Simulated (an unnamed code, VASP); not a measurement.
## Sr2Hf3O8 in VASP and in the unnamed code

The input INCAR:

```
SYSTEM = Sr2Hf3O8
ALGO     = Normal         ! electronic algorithm
DIPOL    = 0.5 0.5 0.348
EDIFF    = 1E-6           ! SCF threshold, eV
ENCUT    = 520            ! plane-wave cutoff, eV
GGA      = PS             ! functional
GGA_COMPAT= .FALSE.      
IDIPOL   = 3            
ISIF     = 2              ! what is computed and relaxed
ISMEAR   = 0              ! smearing method
LASPH    = .TRUE.         ! aspherical terms in the spheres
LCHARG   = .FALSE.        ! write CHGCAR
LDIPOL   = .TRUE.       
LREAL    = .FALSE.        ! projectors in reciprocal space
LWAVE    = .FALSE.        ! write WAVECAR
NBANDS   = 61             ! bands
NELM     = 120            ! most SCF steps
NELMDL   = -8           
PREC     = Accurate       ! precision mode
SIGMA    = 0.05           ! smearing width, eV
```

KPOINTS

```
k-points
0
G
  8 8 1
  0 0 0
```

POSCAR

```
Sr2Hf3O8
1.0
    4.1063487158      0.0000000000      0.0000000000
    0.0000000000      4.1063487158      0.0000000000
    0.0000000000      0.0000000000     28.9769463074
Hf O Sr
3 8 2
Direct
    0.5000000000      0.5000000000      0.2100228627
    0.5000000000      0.5000000000      0.3479127442
    0.5000000000      0.5000000000      0.4863689614
    0.0000000000      0.5000000000      0.2096481064
    0.5000000000      0.0000000000      0.2096481064
    0.5000000000      0.5000000000      0.2767264993
    0.0000000000      0.5000000000      0.3477907745
    0.5000000000      0.0000000000      0.3477907745
    0.5000000000      0.5000000000      0.4185682989
    0.0000000000      0.5000000000      0.4850328494
    0.5000000000      0.0000000000      0.4850328494
    0.0000000000      0.0000000000      0.2725210872
    0.0000000000      0.0000000000      0.4209236469
```

Input for the unnamed code:

```yaml
crystal:
  lattice:
    - [4.106348669, 0.0, 0.0]
    - [0.0, 4.106348669, 0.0]
    - [0.0, 0.0, 28.9769462138]
  atoms:
    - { symbol: Hf, position: [0.5, 0.5, 0.2100148315] }
    - { symbol: O, position: [0.0, 0.5, 0.2096418363] }
    - { symbol: O, position: [0.5, 0.0, 0.2096418363] }
    - { symbol: Sr, position: [0.0, 0.0, 0.2725201088] }
    - { symbol: O, position: [0.5, 0.5, 0.2767192785] }
    - { symbol: Hf, position: [0.5, 0.5, 0.3478977544] }
    - { symbol: O, position: [0.0, 0.5, 0.3477727553] }
    - { symbol: O, position: [0.5, 0.0, 0.3477727553] }
    - { symbol: Sr, position: [0.0, 0.0, 0.4209281688] }
    - { symbol: O, position: [0.5, 0.5, 0.4185630595] }
    - { symbol: Hf, position: [0.5, 0.5, 0.4863638247] }
    - { symbol: O, position: [0.0, 0.5, 0.485023692] }
    - { symbol: O, position: [0.5, 0.0, 0.485023692] }
basis:
  ecutwfc: 420
kpoints:
  mp_grid: { grid: [8, 8, 1] }
hamiltonian:
  xc: pbesol
  pseudopotentials: { kind: paw, paw: { folder: soft_1 } }
scf:
  occupations: { method: gaussian, width: 0.05 }
  n_extra_bands: 10
  max_iter: 160
output:
  forces: true
  eigenvalues: true
  write_density: true
  write_potential: true
  elf: true
  volumetric_format: npy
efield:
  axis: 3
  dipole_correction: true
```

Alike in both runs: task single point; functional PBEsol; k mesh 8 × 8 × 1; occupations gaussian, width 0.05 eV; no spin polarisation.

|  | VASP | unnamed code |
| --- | --- | --- |
| version | VASP 6.6.1 | unnamed code |
| potentials or method | VASP PAW PBE potentials, release 64 (Hf_pv, O, Sr_sv), cutoff 520 eV | scalar-relativistic, plane waves, PAW |
| valence electrons in the cell | 98 | 146 |

|  | VASP | unnamed code | unnamed code less VASP |
| --- | --- | --- | --- |
| gap on the k mesh at the Fermi level (eV) | 3.01 | 3.06 | +0.049 |
| least direct gap on the mesh (eV) | 3.55 | 3.51 | -0.047 |
| rms of the force components (eV/Å) | 0.196 | 0.170 | -0.0258 |

VASP's potentials were made for PBE, not for PBEsol, and the unnamed code warns of the same on its side. VASP's potentials hold 98 valence electrons a cell and the unnamed code's 146, so a difference there can come from the potentials and not from the codes. The unnamed code's warnings: xc potential rough in thin density.

Neither program's run includes spin-orbit coupling.

Time and hardware:

|  | VASP | unnamed code |
| --- | --- | --- |
| wall time | not given | 13 s |
| run on | 1 core | 4 threads |
| processor | Intel Xeon Platinum 8488C (Sapphire Rapids) | Intel Xeon 6975P-C (Granite Rapids) |
| launch command | `mpirun -np 1 vasp_std > vasp.out` | `dft run input.yaml --threads 4 --pin off --max-ram 12288MiB --backend cpu --events-out ev --progress --plain --runs-dir out` |

Each run was timed once on a shared host, so it is rough. A run may also have computed things that aren't shown. The unnamed code was a development build. These times show the scale of the cost.
